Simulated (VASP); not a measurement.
Crystal: Si.

```
Si
1.0
     0.00000    2.71356    2.71356
     2.71356    0.00000    2.71356
     2.71356    2.71356    0.00000
Si
2
Direct
  0.75000 0.75000 0.75000
  0.50000 0.50000 0.50000
```

| Property | Result |
| --- | --- |
| Program | VASP 6.6.1 |
| Task | relaxation of cell and atoms |
| Functional | PBE |
| Potentials or basis | VASP PAW PBE potentials, release 64 (Si) |
| Cutoff | 500 eV |
| k mesh | 12 × 12 × 12 |
| Occupations | gaussian, width 0.02 eV |
| Spin | no spin polarisation |

At the start: pressure 2.1 GPa; volume 19.98 Å³/atom.

Task: How do energy, volume and symmetry change on relaxing?

Result: Over 3 steps the energy falls by 3.0 meV/atom and the volume is 20.44 Å³/atom (+2.3 %); space group Fd-3m (No. 227, to 0.1 Å) before and after.

Step by step:
| step | energy change (eV) | largest force (eV/Å) | pressure (GPa) | volume (Å³) |
| --- | --- | --- | --- | --- |
| 1 | 0.0000 | 0.0000 | 2.13 | 39.96 |
| 2 | -0.0033 | 0.0000 | -1.33 | 41.52 |
| 3 | -0.0060 | 0.0000 | 0.00 | 40.88 |

Final structure:
```xyz
2
Lattice="0.0000 2.7342 2.7342 2.7342 0.0000 2.7342 2.7342 2.7342 0.0000" Properties=species:S:1:pos:R:3 pbc="T T T"
Si    4.1014    4.1014    4.1014
Si    2.7342    2.7342    2.7342
```

Timing: the PBE cell relaxation behind this (2 atoms in its input) took 51 s (wall time) on one MPI rank of Intel Xeon (Emerald Rapids). The command was `mpirun -np 1 vasp_std > vasp.out`. The host was shared with other jobs, which can slow a run.
